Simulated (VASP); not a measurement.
# Mg2Zn3O (P-62m) in VASP: single point with PBE

Aim: the single point of Mg2Zn3O with PBE.

Everything below comes from runs of VASP 6.6.1. Logs are shortened: lines on timing, memory, paths and dates and some standing lists are left out, and cuts for length are marked.

## 1. The cell of the first run

It takes space group P-62m (No. 189, hexagonal). The conventional cell has a = 4.431 Å, b = 4.431 Å, c = 5.580 Å, α = 90.00°, β = 90.00°, γ = 120.00°. Mg (site symmetry -6) has 3 Mg at 2.56 Å and 3 O at 2.56 Å and 6 Zn at 3.16 Å within 3.4 Å. Zn (site symmetry m2m) has 6 Zn at 2.53 to 2.57 Å and 2 O at 3.15 Å and 4 Mg at 3.16 Å within 3.3 Å. Within 3.4 Å of O (site symmetry -62m) lie 6 Mg at 2.56 Å and 6 Zn at 3.15 Å.

The cell was generated, and may not be a known phase.

## 2. Single point, PBE

The input, INCAR:

```
PREC = Accurate ; ENCUT = 840
EDIFF = 1E-6 ; ISMEAR = 0
SIGMA = 0.2 ; LREAL = False
LASPH = True ; NELM = 120
ALGO = Normal ; ISIF = 2
LWAVE = False ; LCHARG = False
GGA = PE ; NBANDS = 40
GGA_COMPAT = False
```

The input, KPOINTS:

```
Automatic mesh
0
Gamma
  4 4 3
```

The input, POSCAR:

```
Mg2Zn3O
1.0
    4.4312095593     -0.0000000028      0.0000000000
   -2.2156047772      3.8375400492      0.0000000000
    0.0000000000      0.0000000000      5.5797576996
Mg Zn O
2 3 1
Direct
    0.3333333333      0.6666666667      0.0000000000
    0.6666666667      0.3333333333      0.0000000000
    0.6702544852      0.0000000000      0.5000000000
    0.0000000000      0.6702544852      0.5000000000
    0.3297455148      0.3297455148      0.5000000000
    0.0000000000      0.0000000000      0.0000000000
```

Potentials or basis: VASP PAW PBE potentials, release 64 (Mg_sv, Zn, O).

Started as:

```
> cat potpaw_PBE.64/Mg_sv/POTCAR potpaw_PBE.64/Zn/POTCAR potpaw_PBE.64/O/POTCAR > POTCAR
> mpirun -np 1 vasp_std > vasp.out
```

OUTCAR:

```text
PREC = Accurate
   ENCUT = 840
   EDIFF = 1E-6
   ISMEAR = 0
   LREAL = False
   LASPH = True
   NELM = 120
   ISIF = 2
   GGA = PE

 ion  position               nearest neighbor table
   1  0.333  0.667  0.000-
   2  0.667  0.333  0.000-
   3  0.670  0.000  0.500-   4 2.53   5 2.53   4 2.57   5 2.57   5 2.57   4 2.57
   4  0.000  0.670  0.500-   5 2.53   3 2.53   3 2.57   5 2.57   5 2.57   3 2.57
   5  0.330  0.330  0.500-   4 2.53   3 2.53   3 2.57   4 2.57   3 2.57   4 2.57
   6  0.000  0.000  0.000-

  LATTYP: Found a hexagonal cell.
 ALAT       =     4.4312095593
 C/A-ratio  =     1.2591951757

  Lattice vectors:

 A1 = (   4.4312095593,  -0.0000000028,   0.0000000000)
 A2 = (  -2.2156047772,   3.8375400492,   0.0000000000)
 A3 = (   0.0000000000,   0.0000000000,   5.5797576996)

Analysis of symmetry for initial positions (statically):
=====================================================================
 Subroutine PRICEL returns:
 Original cell was already a primitive cell.

 Routine SETGRP: Setting up the symmetry group for a
 hexagonal supercell.

 Subroutine GETGRP returns: Found 12 space group operations
 (whereof 12 operations were pure point group operations)
 out of a pool of 24 trial point group operations.

The static configuration has the point symmetry D_3h.

Analysis of symmetry for dynamics (positions and initial velocities):
=====================================================================
 Subroutine PRICEL returns:
 Original cell was already a primitive cell.

 Routine SETGRP: Setting up the symmetry group for a
 hexagonal supercell.

 Subroutine GETGRP returns: Found 12 space group operations
 (whereof 12 operations were pure point group operations)
 out of a pool of 24 trial point group operations.

The dynamic configuration has the point symmetry D_3h.

 Subroutine INISYM returns: Found 12 space group operations
 (whereof 12 operations are pure point group operations),
 and found     1 'primitive' translations

----------------------------------------------------------------------------------------

[... 73 lines left out ...]
 SYSTEM =  unknown system
   PREC   = accura    normal or accurate (medium, high low for compatibility)
   ISTART =      0    job   : 0-new  1-cont  2-samecut
   ICHARG =      2    charge: 1-file 2-atom 10-const
   ISPIN  =      1    spin polarized calculation?
   LNONCOLLINEAR =      F non collinear calculations
   LSORBIT =      F    spin-orbit coupling
   LASPH  =      T    aspherical Exc in radial PAW
   ENCUT  =  840.0 eV  61.74 Ry    7.86 a.u.  10.47 10.47 13.19*2*pi/ulx,y,z
   NELM   =    120;   NELMIN=  2; NELMDL= -5     # of ELM steps
   EDIFF  = 0.1E-05   stopping-criterion for ELM
   LREAL  =      F    real-space projection
[... 7 lines left out ...]
   TEBEG  =    0.0;   TEEND  =   0.0 temperature during run
   PSTRESS=    0.0 pullay stress
   NELECT =      62.0000    total number of electrons
   NUPDOWN=      -1.0000    fix difference up-down
   EMIN   =  10.00;   EMAX   =-10.00  energy-range for DOS
   EFERMI =   0.00;   METHOD = LEGACY
   ISMEAR =     0;   SIGMA  =   0.20  broadening in eV -4-tet -1-fermi 0-gaus
   EFERMI_NEDOS =   21; number of points for ismear=-14 and -15
   IALGO  =     38    algorithm
   IMIX   =      4    mixing-type and parameters
     AMIX     =   0.40;   BMIX     =  1.00
     AMIX_MAG =   1.60;   BMIX_MAG =  1.00
  volume/ion in A,a.u.               =      15.81       106.72
  Fermi-wavevector in a.u.,A,eV,Ry     =   1.420611  2.684566 27.458407  2.018136
  Thomas-Fermi vector in A             =   2.541508
   LORBIT       =      0    0 simple, 1 ext, 2 COOP (PROOUT), +10 PAW based schemes
   GGA     = PE    functional components
   LHFCALC =     F    Hartree Fock is set to
   AEXX    =    0.0000 exact exchange contribution
   IVDW    =     0    specifies the selected vdW correction
   LEPSILON=     F    determine dielectric tensor
   LRPA    =     F    only Hartree local field effects (RPA)
 non-spin polarized calculation
 Gauss-broadening in eV      SIGMA  =   0.20
  energy-cutoff  :      840.00
  volume of cell :       94.88
 maximum number of plane-waves:      5282
 NGX is ok and might be reduce to    42

 number of electron      62.0000013 magnetization

 Free energy of the ion-electron system (eV)
  ---------------------------------------------------
  ext. energy  EPLUGINS =         0.00000000
  ---------------------------------------------------
  free energy    TOTEN  =       -11.75209062 eV

  energy without entropy =      -11.70816504  energy(sigma->0) =      -11.73012783

 E-fermi :   2.8892     XC(G=0): -10.4177

 val. band max:        2.8127756934   @ k =   0.5000   0.0000   0.3333
 cond. band min:       2.9285283912   @ k =   0.2500   0.0000   0.0000
 fundamental gap:      0.1157526978
 Fermi energy:         2.8891951471

 k-point     1 :       0.0000    0.0000    0.0000
  band No.  band energies     occupation
      1     -73.8481      2.00000
      2     -73.8209      2.00000
      3     -40.6711      2.00000
      4     -40.6711      2.00000
      5     -40.5641      2.00000
      6     -40.5641      2.00000
[... 333 lines left out ...]
     39      10.4004      0.00000
     40      11.2524      0.00000

------------------------ aborting loop because EDIFF is reached ----------------------------------------

  FORCE on cell =-STRESS in cart. coord.  units (eV):
  Direction    XX          YY          ZZ          XY          YZ          ZX
  --------------------------------------------------------------------------------------
  -------------------------------------------------------------------------------------
  Total       -0.3061114     -0.3061114      0.2146106     -0.0000000      0.0000000      0.0000000
  in kB       -5.1689170     -5.1689170      3.6238587     -0.0000000      0.0000000      0.0000000
  external PRESSURE =      -2.2379918 kB  Pullay stress =       0.0000000 kB

 VOLUME and BASIS-vectors are now :
 -----------------------------------------------------------------------------
  energy-cutoff  :      840.00
  volume of cell :       94.88
      direct lattice vectors                 reciprocal lattice vectors
     4.431209559 -0.000000003  0.000000000     0.225672017  0.130291800  0.000000000
    -2.215604777  3.837540049  0.000000000     0.000000000  0.260583600  0.000000000
     0.000000000  0.000000000  5.579757700     0.000000000  0.000000000  0.179219252

 POSITION                                       TOTAL-FORCE (eV/Angst)
 -----------------------------------------------------------------------------------
      0.00000      2.55836      0.00000         0.000000     -0.000000      0.000000
      2.21560      1.27918      0.00000         0.000000     -0.000000      0.000000
      2.97004     -0.00000      2.78988        -0.018388      0.000000      0.000000
     -1.48502      2.57213      2.78988         0.009194     -0.015924      0.000000
      0.73059      1.26541      2.78988         0.009194      0.015924      0.000000
      0.00000      0.00000      0.00000         0.000000     -0.000000      0.000000
 -----------------------------------------------------------------------------------
    total drift:                               -0.000001     -0.000001     -0.000000

  FREE ENERGIE OF THE ION-ELECTRON SYSTEM (eV)
  ---------------------------------------------------
  free  energy   TOTEN  =       -11.7520906222 eV

  energy  without entropy=      -11.7081650444  energy(sigma->0) =      -11.73012783
```

Run time: 60 s. Hardware: 1 thread of AMD EPYC 7R13 (Zen 3), shared host; peak memory 0.29 GiB.

What came out:

- Free energy: -11.7521 eV
- Pressure: -0.2 GPa
- Largest force: 0.018 eV/Å
- Band gap on the k mesh: zero (bands 31 and 32 overlap by 1.82 eV)

Forces in eV/Å, atoms in the order of the input:
```
Mg   0.000  0.000  0.000
Mg   0.000  0.000  0.000
Zn  -0.018  0.000  0.000
Zn   0.009 -0.016  0.000
Zn   0.009  0.016  0.000
O    0.000  0.000  0.000
```

Caveat: the k points lie up to 0.41 Å⁻¹ apart, too coarse for converged energies and pressures of a metal.

The gap in the log of VASP goes by the Fermi energy; the results here count the filled bands.